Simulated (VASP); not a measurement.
Dy3GaS2: relaxation of cell and atoms with PBE

Crystal: Dy3GaS2.

```
Dy Ga S
1.0
     4.31657    0.00000    0.00000
    -2.15829    3.73826    0.00000
     0.00000    0.00000    7.57987
Dy Ga S
3 1 2
Cartesian
  2.1583 1.2461 6.4465
  0.0000 2.4922 1.1334
  0.0000 0.0000 0.0000
  0.0000 0.0000 3.7899
  2.1583 1.2461 1.4080
  0.0000 2.4922 6.1719
```

The cell was generated, and may not be a known phase.

```
Program                : VASP 6.6.1
Task                   : relaxation of cell and atoms
Functional             : PBE
Potentials or basis    : VASP PAW PBE potentials, release 64 (Dy_3, Ga_d, S), 4f in core
Cutoff                 : 500 eV
k mesh                 : 4 × 4 × 2
Occupations            : gaussian, width 0.2 eV
Spin                   : no spin polarisation
Dipole correction      : no
Further INCAR settings : ALGO = Normal; EDIFF = 1e-07; IBRION = 2; EDIFFG = -0.08; NSW = 36; ISIF = 3
```

The relaxed volume is 21.58 Å³/atom. The relaxed cell is a = 5.172 Å, b = 5.172 Å, c = 5.589 Å, α = 90.00°, β = 90.00°, γ = 120.00° and the space group after relaxing (to 0.1 Å) is P-3m1 (No. 164). The energy gained by relaxing is 1284.0 meV/atom. The ionic steps are 27 and the pressure after relaxing is 0.2 GPa. The largest force after relaxing is 0.008 eV/Å and the band gap on the k mesh is zero (bands 26 and 27 overlap by 0.42 eV).

Forces in eV/Å, atoms in the order of the input:
```
Dy   0.000  0.000  0.008
Dy   0.000  0.000 -0.008
Dy   0.000  0.000  0.000
Ga   0.000  0.000  0.000
S    0.000  0.000  0.002
S    0.000  0.000 -0.002
```

The path:
```
step  energy change (eV)  largest force (eV/Å)  pressure (GPa)  volume (Å³)
   1              0.0000                4.5625           28.49       122.31
   2             -2.7702                1.2414           -7.54       197.59
   3             -3.7130                1.4743           -1.84       163.93
   4             -4.1564                1.4939           -2.01       160.07
   5             -5.2542                2.1633           -0.98       147.86
   6             -3.3419               10.7795           23.15       120.54
   7             -5.2290                3.7118            2.80       140.28
   8             -5.0542                5.9096            8.83       131.76
   9             -5.2130                4.9033            6.04       135.16
  10             -5.3113                4.8243            5.96       134.84
  11             -5.5872                4.6135            5.74       133.87
  12             -6.0646                4.2433            5.59       131.84
  13             -6.7095                3.6572            6.52       127.48
  14             -4.2202                0.6435           24.38       117.48
  15             -6.4339                4.3195            8.61       126.15
  16             -6.1776                3.2345           13.25       121.97
  17             -6.4240                4.0711           10.12       124.44
  18             -7.1880                2.0574            5.21       127.04
  19             -7.5715                0.6226            1.46       129.95
  20             -7.5264                0.7666           -2.52       135.87
  21             -7.6395                0.3103           -1.13       133.08
  22             -7.6469                0.1047           -0.53       132.19
  23             -7.6469                0.1437           -0.63       132.35
  24             -7.6638                0.1184           -0.55       131.91
  25             -7.6966                0.0529           -0.19       130.56
  26             -7.6858                0.0396            0.98       127.82
  27             -7.7042                0.0082            0.21       129.46
```

Final structure:
```
Dy Ga S
1.0
     5.17172    0.00000    0.00000
    -2.58586    4.47884    0.00000
     0.00000    0.00000    5.58917
Dy Ga S
3 1 2
Direct
  0.66667 0.33333 0.64744
  0.33333 0.66667 0.35256
  0.00000 0.00000 0.00000
  0.00000 0.00000 0.50000
  0.66667 0.33333 0.13209
  0.33333 0.66667 0.86791
```

Levels at points of the mesh, in eV from the Fermi level:
| k point | band 23 | band 24 | band 25 | band 26 | band 27 | band 28 | band 29 | band 30 |
| --- | --- | --- | --- | --- | --- | --- | --- | --- |
| (0.00, 0.00, 0.00) | -3.35 | -0.91 | -0.91 | -0.28 | -0.28 | 0.77 | 1.74 | 1.74 |
| (0.50, 0.00, 0.00) | -2.98 | -0.85 | -0.75 | -0.47 | 0.27 | 0.36 | 0.40 | 1.59 |
| (0.00, 0.00, 0.50) | -3.19 | -1.88 | -1.71 | -1.71 | 1.28 | 1.28 | 2.09 | 2.09 |
| (0.50, 0.00, 0.50) | -2.63 | -1.43 | -1.21 | -0.84 | 0.68 | 0.86 | 1.46 | 1.93 |

Run time: 7.8 min on 1 thread of AMD EPYC 9R45 96-Core Processor (Zen 5) (shared host), peak memory 0.23 GiB.

Caveat: the k points lie up to 0.56 Å⁻¹ apart in the final cell; a cell axis changed by over 15 % at a fixed basis, so the end point is rough; spin-orbit coupling is left out, which moves the levels of the heavy elements; the 4f electrons are frozen in the core, so they carry no moment and show no levels; the run has no spin polarisation. Spin polarisation is off, so any magnetic state and its effect on volume and gap are missing.
